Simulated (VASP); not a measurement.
## Ag: electric field gradients with PBE

Crystal: Ag.

```
Ag
1.0
     0.00000    3.08750    3.08750
     3.08750    0.00000    3.08750
     3.08750    3.08750    0.00000
Ag
2
Direct
  0.00000 0.00000 0.00000
  0.25000 0.25000 0.25000
```

This isn't the form of Ag at room conditions, which is fcc.

```yaml
Program: VASP 6.6.1
Task: electric field gradients
Functional: PBE
Potentials_or_basis: VASP PAW PBE potentials, release 64 (Ag)
Cutoff: 520 eV
k_mesh: 11 × 11 × 11
Occupations: fermi-dirac, width 0.05 eV
Spin: no spin polarisation
Dipole_correction: no
Further_INCAR_settings: ALGO = Normal; EDIFF = 1e-08; NBANDS = 18
```

```
Pressure                                : 0.6 GPa
Band gap on the k mesh                  : zero (bands 11 and 12 overlap by 0.59 eV)
Largest electric field gradient by atom : zero within the noise of the run
```

Levels at points of the mesh, in eV from the Fermi level:
| k point | band 7 | band 8 | band 9 | band 10 | band 11 | band 12 | band 13 | band 14 | band 15 | band 16 |
| --- | --- | --- | --- | --- | --- | --- | --- | --- | --- | --- |
| (0.00, 0.00, 0.00) | -3.27 | -3.27 | -3.27 | -2.70 | -2.70 | 8.55 | 8.55 | 8.55 | 9.27 | 9.27 |

Wall time 44 s on 1 thread of Intel Xeon 8259CL, on a shared host, peak memory 0.2 GiB.
